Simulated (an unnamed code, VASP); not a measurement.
# Two plane-wave programs on ZnS

File POSCAR:

```
ZnS
1.0
   -3.8109987816      0.0000000000      0.0000000000
   -1.9054993908     -3.3004217586      0.0000000000
    0.0000000000      0.0000000000     12.1680000000
Zn S
4 4
Direct
    0.3333333333      0.3333333333      0.9260318047
    0.3333333333      0.3333333333      0.4137043886
    0.6666666667      0.6666666667      0.1575406805
    0.6666666667      0.6666666667      0.6698680966
    0.3333333333      0.3333333333      0.0986230276
    0.3333333333      0.3333333333      0.6109504438
    0.6666666667      0.6666666667      0.3547867357
    0.6666666667      0.6666666667      0.8671141519
```

The input INCAR.step1:

```
SYSTEM = ZnS
ALGO = Normal
EDIFF = 1E-4
ENCUT = 520
GGA = PE
ISMEAR = 0
LASPH = .True.
LCHARG = .False.
LREAL = .False.
LWAVE = .True.
NBANDS = 46
NELM = 80
PREC = Accurate
SIGMA = 0.05
```

The input INCAR.step2:

```
SYSTEM = ZnS
ALGO = Normal
EDIFF = 1E-6
ENCUT = 520
ISIF = 2
ISMEAR = 0
ISTART = 1
LASPH = .True.
LCHARG = .False.
LMIXTAU = .True.
LREAL = .False.
LWAVE = .False.
METAGGA = R2SCAN
NBANDS = 46
NELM = 80
PREC = Accurate
SIGMA = 0.05
```

Contents of KPOINTS:

```
k-points
0
Gamma
  7 7 2
  0 0 0
```

Input for the unnamed code:

```yaml
crystal:
  lattice:
    - [-3.8109987816, 0.0, 0.0]
    - [-1.9054993908, -3.3004217586, 0.0]
    - [0.0, 0.0, 12.168]
  atoms:
    - { symbol: Zn, position: [0.3333333333, 0.3333333333, 0.9260318047] }
    - { symbol: Zn, position: [0.3333333333, 0.3333333333, 0.4137043886] }
    - { symbol: Zn, position: [0.6666666667, 0.6666666667, 0.1575406805] }
    - { symbol: Zn, position: [0.6666666667, 0.6666666667, 0.6698680966] }
    - { symbol: S, position: [0.3333333333, 0.3333333333, 0.0986230276] }
    - { symbol: S, position: [0.3333333333, 0.3333333333, 0.6109504438] }
    - { symbol: S, position: [0.6666666667, 0.6666666667, 0.3547867357] }
    - { symbol: S, position: [0.6666666667, 0.6666666667, 0.8671141519] }
basis:
  ecutwfc: 500
kpoints:
  mp_grid: { grid: [7, 7, 2] }
hamiltonian:
  xc: r2scan
scf:
  occupations: { method: gaussian, width: 0.05 }
output:
  forces: true
  stress: true
  eigenvalues: true
```

Alike in both runs: task single point; functional r2SCAN; k mesh 7 × 7 × 2; occupations gaussian, width 0.05 eV; no spin polarisation.

```csv
,VASP,unnamed code
version,VASP 6.6.1,unnamed code
potentials or method,"VASP PAW PBE potentials, release 64 (Zn, S)","scalar-relativistic, plane waves, PAW"
plane-wave cutoff (eV),520,500
valence electrons in the cell,72,72
```

VASP gave:

| Property | Result |
| --- | --- |
| gap on the k mesh at the Fermi level (eV) | 2.82 |
| least direct gap on the mesh (eV) | 2.82 |
| pressure (GPa) | 2.9 |
| traceless stress, the component that is largest in VASP (GPa) | 3.00 |
| rms of the force components (eV/Å) | 0.751 |

**Question.** Which values does the unnamed code return?

**Answer.** gap on the k mesh at the Fermi level (eV): 2.81; least direct gap on the mesh (eV): 2.81; pressure (GPa): 2.8; traceless stress, the component that is largest in VASP (GPa): 2.96; rms of the force components (eV/Å): 0.741.

VASP's potentials were made for PBE, not for r2SCAN. Atom by atom the forces differ by 0.012 eV/Å (rms over components).

Cost of the runs:

- unnamed code: 5.5 s of wall time on 2 threads of an Intel Xeon 6975P-C (Granite Rapids), started by `dft run input.yaml --threads 2 --pin off --max-ram 5120MiB --backend cpu --events-out ev --progress --plain --runs-dir out`.

Each time is that of a single run on a shared host, so it is rough. A time includes anything else that the run computed. The unnamed code was a development build.
